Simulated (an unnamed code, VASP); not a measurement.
**One calculation of BaH2, two programs**

```xyz
12
Lattice="6.9357 0.0000 0.0000 0.0000 4.2310 0.0000 0.0000 0.0000 8.0158" Properties=species:S:1:pos:R:3 pbc="T T T"
Ba    1.8099    1.0577    7.1160
Ba    1.6580    3.1732    3.1081
Ba    5.2777    1.0577    4.9076
Ba    5.1259    3.1732    0.8998
H     0.1937    1.0577    1.4196
H     3.2742    3.1732    5.4275
H     3.6616    1.0577    2.5883
H     6.7421    3.1732    6.5962
H     4.4701    1.0577    7.4426
H     5.9335    3.1732    3.4348
H     1.0022    1.0577    4.5810
H     2.4656    3.1732    0.5731
```

Alike in both runs: functional r2SCAN; k mesh 4 × 8 × 4; occupations fermi-dirac, width 0.02 eV; no spin polarisation.

The unnamed code relaxed the structure, and its values are those at the end. VASP's run is a single point on that final structure, the one shown.

|  | VASP | unnamed code |
| --- | --- | --- |
| version | VASP 6.6.1 | unnamed code |
| potentials or method | VASP PAW PBE potentials, release 64 (Ba_sv, H) | PAW plane waves |
| plane-wave cutoff (eV) | 520 | 500 |
| valence electrons in the cell | 48 | 48 |

|  | VASP | unnamed code | unnamed code less VASP |
| --- | --- | --- | --- |
| gap on the k mesh at the Fermi level (eV) | 3.35 | 3.37 | +0.026 |
| pressure (GPa) | -1.3 | -1.6 | -0.34 |
| rms of the force components (eV/Å) | 0.004 | 0.003 | -0.0010 |

VASP's potentials were made for PBE, not for r2SCAN. The unnamed code's warnings: stress scf threshold loose.

Spin-orbit coupling is off throughout.

Cost of the runs:

|  | unnamed code | VASP |
| --- | --- | --- |
| wall time | 42 s | not given |
| run on | 4 threads | 1 core |
| processor | Intel Xeon 6975P-C (Granite Rapids) | AMD EPYC 7R13 |
| launch command | `dft run input.yaml --threads 4 --pin off --max-ram 10240MiB --backend cpu --events-out ev --progress --plain --runs-dir out` | `mpirun -np 1 vasp_std > vasp.out` |

Each time is that of a single run on a shared host, so it is rough. The unnamed code's time covers its whole relaxation, of 4 steps. The unnamed code was a development build.
